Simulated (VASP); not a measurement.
Write the native input for VASP 6.6.1 that does the following.

* Task: relaxation of cell and atoms
* Functional: PBEsol
* Potentials or basis: VASP PAW PBE potentials, release 64 (Co, Si)
* Cutoff: 600 eV
* k mesh: 14 × 14 × 14
* Occupations: gaussian, width 0.1 eV
* Spin: no spin polarisation
* Target pressure: 4 GPa
* Dipole correction: no
* Further INCAR settings: ALGO = Normal; EDIFF = 1e-06; IBRION = 2; EDIFFG = -0.008; NSW = 70; ISIF = 3

The structure of CoSi2 lies in POSCAR:

```
CoSi2
1.0
    0.0000000000      2.6386078937      2.6386078937
    2.6386078937      0.0000000000      2.6386078937
    2.6386078937      2.6386078937      0.0000000000
Co Si
1 2
Direct
    0.0000000000      0.0000000000      0.0000000000
    0.2500000000      0.2500000000      0.2500000000
    0.7500000000      0.7500000000      0.7500000000
```

These files were run (other wordings do the same):

INCAR

```
SYSTEM = CoSi2
PREC = Accurate ; ENCUT = 600
EDIFF = 1E-6 ; ISMEAR = 0
SIGMA = 0.1 ; LREAL = .FALSE.
LASPH = .TRUE. ; NELM = 100
ALGO = Normal ; ISIF = 3
LWAVE = .FALSE. ; LCHARG = .FALSE.
GGA = PS ; IBRION = 2
NSW = 70 ; EDIFFG = -0.008
PSTRESS = 40.0
```

KPOINTS

```
Automatic mesh
0
G
  14 14 14
  0 0 0
```

Potentials or basis: VASP PAW PBE potentials, release 64 (Co, Si).

Launch:

```sh
$ cat potpaw_PBE.64/Co/POTCAR potpaw_PBE.64/Si/POTCAR > POTCAR
$ mpirun -np 1 vasp_std > vasp.out
```

Results of the run:

```yaml
Relaxed_volume: 12.26 Å³/atom
Relaxed_cell: a = 3.732 Å, b = 3.732 Å, c = 3.732 Å, α = 60.00°, β = 60.00°, γ = 60.00°
Space_group_after_relaxing_to_0.1_Å: Fm-3m (No. 225)
Energy_change_on_relaxing_the_run_minimises_the_enthalpy: -0.2 meV/atom
Ionic_steps: 3
Pressure_after_relaxing: 4.0 GPa
Band_gap_on_the_k_mesh: zero (an odd number of electrons rules out a gap without spin polarisation)
```

Caveat: the cell is relaxed towards a set pressure, so the run minimises the enthalpy, not the energy; the PAW data sets were made with another functional, which shifts forces and pressure a little; the run has no spin polarisation.

Wall time 82 s on 1 thread of Intel(R) Xeon(R) Platinum 8488C (Sapphire Rapids) (shared host), peak memory 0.21 GiB.
